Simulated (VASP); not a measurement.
# Si16O (a cell with a defect) in VASP: single point with PBE

Aim: the single point of Si16O (a cell with a defect) with PBE.

Program: VASP 6.6.1. These are calculated values, not measurements. Logs are shortened: lines on timing, memory, paths and dates and some standing lists are left out, and cuts for length are marked.

### 1 The cell of the first run

The cell holds a defect, 17 atoms: a = 7.679 Å, b = 7.679 Å, c = 7.679 Å, α = 60.00°, β = 60.00°, γ = 60.00°.

### 2 Single point, PBE, collinear spin, ferromagnetic start

The input, INCAR:

```
SYSTEM = Si16O
PREC     = Accurate       ! precision mode
ENCUT    = 520            ! plane-wave cutoff, eV
EDIFF    = 1E-6           ! SCF threshold, eV
ISMEAR   = -1             ! smearing method
SIGMA    = 0.05           ! smearing width, eV
LREAL    = Auto         
LASPH    = .True.         ! aspherical terms in the spheres
NELM     = 150            ! most SCF steps
ALGO     = Normal         ! electronic algorithm
ISIF     = 2              ! what is computed and relaxed
LWAVE    = .False.        ! write WAVECAR
LCHARG   = .False.        ! write CHGCAR
ISPIN    = 2              ! spin polarisation
MAGMOM   = 0 0 0 0 0 0 0 0 0 0 0 0 0 0 0 0 1 ! initial moments
LORBIT   = 11             ! projections on sites
GGA      = PE             ! functional
NBANDS   = 53             ! bands
```

The input, KPOINTS:

```
regular mesh
0
Gamma
  2 2 2
  0 0 0
```

The input, POSCAR:

```
Si16O
1.0
    0.0000000000      5.4300000000      5.4300000000
    5.4300000000      0.0000000000      5.4300000000
    5.4300000000      5.4300000000      0.0000000000
Si O
16 1
Direct
    0.0032765842     -0.0084043941      0.0033087579
    0.1433109415      0.0825439324      0.1432969427
   -0.0299644482      0.0167054562      0.5170403320
    0.1143825684      0.1296699268      0.6299787445
   -0.0084128353      0.4910774522     -0.0082528071
    0.1157984787      0.6155205515      0.1160520114
    0.0030609137      0.5030130345      0.4922356379
    0.1433878396      0.6432908070      0.5825469860
    0.5168076591      0.0168213085     -0.0297115123
    0.6299619008      0.1299599394      0.1142774009
    0.4881955490     -0.0116945417      0.4880877031
    0.6124895802      0.1127193676      0.6128041400
    0.4919000363      0.5032896997      0.0033257421
    0.5830895120      0.6432871959      0.1431632107
    0.5168499664      0.4702360982      0.5168927804
    0.6297026221      0.6145375881      0.6299734608
    0.2970147316      0.7970108777      0.2975718691
```

Potentials or basis: VASP PAW PBE potentials, release 64 (Si, O).

Command:

```sh
$ cat potpaw_PBE.64/Si/POTCAR potpaw_PBE.64/O/POTCAR > POTCAR
$ mpirun -np 1 vasp_std > vasp.out
```

OUTCAR:

```text
SYSTEM = Si16O
   PREC = Accurate
   ENCUT = 520
   EDIFF = 1E-6
   ISMEAR = -1
   LREAL = Auto
   LASPH = .True.
   NELM = 150
   ISIF = 2
   ISPIN = 2
   LORBIT = 11
   GGA = PE

 ion  position               nearest neighbor table
   1  0.003  0.992  0.003-   2 2.34  10 2.34   4 2.34   6 2.36
   2  0.143  0.083  0.143-  17 1.95   1 2.34   9 2.38   3 2.38   5 2.57
   3  0.970  0.017  0.517-  12 2.26   4 2.33   8 2.38   2 2.38  17 2.52
   4  0.114  0.130  0.630-   3 2.33   7 2.34   1 2.34  11 2.35
   5  0.992  0.491  0.992-   6 2.34  14 2.57   2 2.57   8 2.57
   6  0.116  0.616  0.116-   5 2.34   1 2.36  13 2.36   7 2.36
   7  0.003  0.503  0.492-   8 2.34   4 2.34  16 2.34   6 2.36
   8  0.143  0.643  0.583-  17 1.95   7 2.34   3 2.38  15 2.38   5 2.57
   9  0.517  0.017  0.970-  12 2.26  10 2.33  14 2.38   2 2.38  17 2.53
  10  0.630  0.130  0.114-   9 2.33   1 2.34  13 2.34  11 2.35
  11  0.488  0.988  0.488-  12 2.34  16 2.35   4 2.35  10 2.35
  12  0.612  0.113  0.613-   9 2.26   3 2.26  15 2.26  11 2.34
  13  0.492  0.503  0.003-  14 2.34  10 2.34  16 2.34   6 2.36
  14  0.583  0.643  0.143-  17 1.96  13 2.34   9 2.38  15 2.38   5 2.57
  15  0.517  0.470  0.517-  12 2.26  16 2.33   8 2.38  14 2.38  17 2.52
  16  0.630  0.615  0.630-  15 2.33   7 2.34  13 2.34  11 2.35
  17  0.297  0.797  0.298-   8 1.95   2 1.95  14 1.96  15 2.52   3 2.52   9 2.53

  LATTYP: Found a face centered cubic cell.
 ALAT       =    10.8600000000

  Lattice vectors:

 A1 = (   0.0000000000,   5.4300000000,   5.4300000000)
 A2 = (   5.4300000000,   0.0000000000,   5.4300000000)
 A3 = (   5.4300000000,   5.4300000000,   0.0000000000)

Analysis of symmetry for initial positions (statically):
=====================================================================
 Subroutine PRICEL returns:
 Original cell was already a primitive cell.

 Routine SETGRP: Setting up the symmetry group for a
 face centered cubic supercell.

 Subroutine GETGRP returns: Found  1 space group operations
 (whereof  1 operations were pure point group operations)
 out of a pool of 48 trial point group operations.

The static configuration has the point symmetry C_1 .

Analysis of symmetry for dynamics (positions and initial velocities):
=====================================================================
 Subroutine PRICEL returns:
 Original cell was already a primitive cell.

 Routine SETGRP: Setting up the symmetry group for a
 face centered cubic supercell.

 Subroutine GETGRP returns: Found  1 space group operations
 (whereof  1 operations were pure point group operations)
 out of a pool of 48 trial point group operations.

The dynamic configuration has the point symmetry C_1 .

[... 171 lines left out ...]
  free energy    TOTEN  =       -90.50446658 eV

  energy without entropy =      -90.48814656  energy(sigma->0) =      -90.49630657

 E-fermi :   6.2989     XC(G=0):  -9.5529

 val. band max:        6.1900344468   @ k =   0.5000   0.5000   0.5000
 cond. band min:       6.4106752620   @ k =   0.0000   0.0000   0.0000
 fundamental gap:      0.2206408153
 Fermi energy:         6.2989350020

 spin component 1

 k-point     1 :       0.0000    0.0000    0.0000
  band No.  band energies     occupation
      1     -13.8805      1.00000
      2      -5.7387      1.00000
      3      -4.1829      1.00000
      4      -4.1788      1.00000
      5      -3.7631      1.00000
      6      -3.1951      1.00000
[... 389 lines left out ...]
     46      10.3389      0.00000
     47      10.3904      0.00000
 Fermi energy:         6.2989350020

 spin component 2

 k-point     1 :       0.0000    0.0000    0.0000
  band No.  band energies     occupation
      1     -13.8806      1.00000
      2      -5.7387      1.00000
      3      -4.1830      1.00000
      4      -4.1788      1.00000
      5      -3.7631      1.00000
      6      -3.1951      1.00000
[... 389 lines left out ...]
     46      10.3389      0.00000
     47      10.3904      0.00000
 [bands above 47 left out]

------------------------ aborting loop because EDIFF is reached ----------------------------------------

  FORCE on cell =-STRESS in cart. coord.  units (eV):
  Direction    XX          YY          ZZ          XY          YZ          ZX
  --------------------------------------------------------------------------------------
  -------------------------------------------------------------------------------------
  Total        6.7314261      6.7179431      6.6994872      0.4855063      0.5333916      0.5334802
  in kB       33.6812483     33.6137849     33.5214397      2.4292712      2.6688689      2.6693122
  external PRESSURE =      33.6054910 kB  Pullay stress =       0.0000000 kB

 VOLUME and BASIS-vectors are now :
 -----------------------------------------------------------------------------
  energy-cutoff  :      520.00
  volume of cell :      320.21
      direct lattice vectors                 reciprocal lattice vectors
     0.000000000  5.430000000  5.430000000    -0.092081031  0.092081031  0.092081031
     5.430000000  0.000000000  5.430000000     0.092081031 -0.092081031  0.092081031
     5.430000000  5.430000000  0.000000000     0.092081031  0.092081031 -0.092081031

 POSITION                                       TOTAL-FORCE (eV/Angst)
 -----------------------------------------------------------------------------------
      5.40233      0.03576      5.40216         0.002582      0.021711      0.002834
      1.22632      1.55628      1.22639        -0.001206      0.049251     -0.013093
      2.89824      8.07482      5.35800         0.014413     -0.022415     -0.015475
      4.12489      4.04188      1.32521        -0.020445     -0.008717     -0.006158
      8.05174     10.76951      8.05087         0.008330      0.003993      0.012154
      3.97244      1.25895      3.97106         0.006507      0.008273      0.004319
[... 9 lines left out ...]
      6.75769      6.84004      6.75622        -0.010241     -0.017746     -0.007231
      5.94358      3.22861      5.94056        -0.017597     -0.020223     -0.009186
 -----------------------------------------------------------------------------------
    total drift:                                0.000317      0.001219      0.000388

  FREE ENERGIE OF THE ION-ELECTRON SYSTEM (eV)
  ---------------------------------------------------
  free  energy   TOTEN  =       -90.5044665838 eV

  energy  without entropy=      -90.4881465597  energy(sigma->0) =      -90.49630657

 total charge

# of ion       s       p       d       tot
------------------------------------------
    1        0.744   0.958   0.000   1.702
    2        0.738   0.880   0.000   1.618
    3        0.768   0.936   0.000   1.705
    4        0.740   0.960   0.000   1.701
    5        0.810   0.804   0.000   1.614
    6        0.744   0.950   0.000   1.694
[... 9 lines left out ...]
   16        0.740   0.960   0.000   1.701
   17        1.601   3.403   0.000   5.004
--------------------------------------------------
tot         13.617  18.323   0.000  31.940

 magnetization (x)

# of ion       s       p       d       tot
------------------------------------------
    1        0.000  -0.000   0.000  -0.000
    2        0.000   0.000   0.000   0.000
    3        0.000  -0.000   0.000  -0.000
    4        0.000   0.000   0.000   0.000
    5       -0.000  -0.000   0.000  -0.000
    6       -0.000  -0.000   0.000  -0.000
[... 9 lines left out ...]
   16        0.000   0.000   0.000   0.000
   17       -0.000  -0.000   0.000  -0.000
--------------------------------------------------
tot          0.000  -0.000   0.000  -0.000
```

Wall time 6.1 min (1 thread of Intel Xeon Platinum 8488C (Sapphire Rapids), shared host); peak memory 0.7 GiB.

What came out:

```yaml
Free_energy: -90.5045 eV
Pressure: 3.4 GPa
Largest_force: 0.051 eV/Å
Band_gap_on_the_k_mesh: zero (filled and empty bands overlap)
Net_moment: 0.00 μB per cell
Valence_electrons_inside_the_program's_atomic_spheres: Si 1.70, 1.62, 1.71, 1.61, 1.69, 1.76 (each value once); O 5.00
```

Forces on the atoms (eV/Å):
```
Si   0.003  0.022  0.003
Si  -0.001  0.049 -0.013
Si   0.014 -0.022 -0.015
Si  -0.020 -0.009 -0.006
Si   0.008  0.004  0.012
Si   0.007  0.008  0.004
Si   0.000 -0.001  0.026
Si  -0.008 -0.007  0.040
Si  -0.017 -0.017  0.015
Si  -0.006 -0.006 -0.024
Si   0.009  0.007  0.007
Si  -0.004 -0.002  0.001
Si   0.021  0.001  0.002
Si   0.045 -0.005 -0.017
Si  -0.022  0.016 -0.017
Si  -0.010 -0.018 -0.007
O   -0.018 -0.020 -0.009
```

Levels at points of the mesh, in eV from the Fermi level:
Spin up:
```csv
k point,band 33,band 34,band 35,band 36,band 37,band 38
"(0.00, 0.00, 0.00)",-0.64,-0.29,0.11,0.12,0.44,0.45
"(0.50, 0.00, 0.00)",-1.11,-0.98,-0.81,0.58,1.11,1.17
"(0.00, 0.50, 0.00)",-1.11,-0.98,-0.81,0.57,1.11,1.17
"(0.00, 0.00, 0.50)",-1.11,-0.98,-0.82,0.57,1.11,1.17
"(0.50, 0.50, 0.50)",-1.02,-1.02,-0.12,-0.11,1.16,1.18
"(0.50, 0.50, 0.00)",-1.65,-1.51,-1.10,0.31,0.99,1.13
"(0.00, 0.50, 0.50)",-1.65,-1.51,-1.10,0.31,0.99,1.13
"(0.50, 0.00, 0.50)",-1.65,-1.51,-1.10,0.31,0.99,1.13
```
Spin down:
| k point | band 31 | band 32 | band 33 | band 34 | band 35 | band 36 | band 37 | band 38 | band 39 | band 40 |
| --- | --- | --- | --- | --- | --- | --- | --- | --- | --- | --- |
| (0.00, 0.00, 0.00) | -1.31 | -0.65 | -0.64 | -0.29 | 0.11 | 0.12 | 0.44 | 0.45 | 0.60 | 0.60 |
| (0.50, 0.00, 0.00) | -1.80 | -1.55 | -1.11 | -0.98 | -0.81 | 0.58 | 1.11 | 1.17 | 1.37 | 1.41 |
| (0.00, 0.50, 0.00) | -1.80 | -1.55 | -1.11 | -0.98 | -0.81 | 0.57 | 1.11 | 1.17 | 1.37 | 1.41 |
| (0.00, 0.00, 0.50) | -1.80 | -1.55 | -1.11 | -0.98 | -0.82 | 0.57 | 1.11 | 1.17 | 1.37 | 1.42 |
| (0.50, 0.50, 0.50) | -1.39 | -1.38 | -1.02 | -1.02 | -0.12 | -0.11 | 1.16 | 1.18 | 1.18 | 1.31 |
| (0.50, 0.50, 0.00) | -2.00 | -1.68 | -1.65 | -1.51 | -1.10 | 0.31 | 0.99 | 1.13 | 2.13 | 2.20 |
| (0.00, 0.50, 0.50) | -2.00 | -1.68 | -1.65 | -1.51 | -1.10 | 0.31 | 0.99 | 1.13 | 2.13 | 2.20 |
| (0.50, 0.00, 0.50) | -2.00 | -1.68 | -1.65 | -1.51 | -1.10 | 0.31 | 0.99 | 1.13 | 2.13 | 2.20 |

Caveat: the k points lie up to 0.50 Å⁻¹ apart.

The gap in the log of VASP goes by the Fermi energy; the results here count the filled bands.